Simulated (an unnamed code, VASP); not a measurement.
## Two plane-wave programs on NaCl

```
Na Cl
1.0
     2.80280    0.00000    0.00000
     0.00000    2.80280    0.00000
     0.00000    0.00000    2.86000
Na Cl
1 1
Direct
  0.00000 0.00000 0.00000
  0.50000 0.50000 0.50000
```

Change from the starting cell: equal xx and yy strain of -2 %, PAW files.

Alike in both runs: task electric field gradients; functional PBE; k mesh 8 × 8 × 8; occupations fermi-dirac, width 0.02 eV; no spin polarisation.

|  | VASP | unnamed code |
| --- | --- | --- |
| version | VASP 6.6.1 | unnamed code |
| potentials or method | VASP PAW PBE potentials, release 64 (Na_pv, Cl) | PAW with the unnamed code's default frozen-core files, scalar-relativistic |
| plane-wave cutoff (eV) | 400 | 420 |
| valence electrons in the cell | 14 | 16 |

The unnamed code gave:

| Property | Result |
| --- | --- |
| gap on the k mesh at the Fermi level (eV) | 4.10 |
| pressure (GPa) | 75.9 |
| traceless stress, the component that is largest in VASP (GPa) | -3.74 |
| size of Vzz on the site where it differs most (V/Å²) | 11.9 |

Task: Estimate VASP's values.

Result: gap on the k mesh at the Fermi level (eV): 4.15; pressure (GPa): 76.0; traceless stress, the component that is largest in VASP (GPa): -3.72; size of Vzz on the site where it differs most (V/Å²): 11.3.

Both programs put the cell under a high pressure, so it lies far from rest at this level. With one functional, cell and mesh, what is left measures potentials, basis and numerics. VASP's potentials hold 14 valence electrons a cell and the unnamed code's 16, so a difference there can come from the potentials and not from the codes.

Noted on VASP's run: the cell as given lies far from equilibrium.

How long it took:

|  | VASP | unnamed code |
| --- | --- | --- |
| wall time | not given | 0.9 s |
| run on | 1 core | 1 thread |
| processor | Intel Xeon 8259CL | AMD EPYC 9B45 (Zen 5) |
| launch command | `mpirun -np 1 vasp_std > vasp.out` | `dft run input.yaml --threads 1 --pin off --max-ram 3072MiB --backend cpu --events-out ev --progress --plain --runs-dir out` |

Each time is that of a single run on a shared host, so it is rough. A run may also have computed things that aren't shown. The unnamed code was a development build. These times show the scale of the cost.
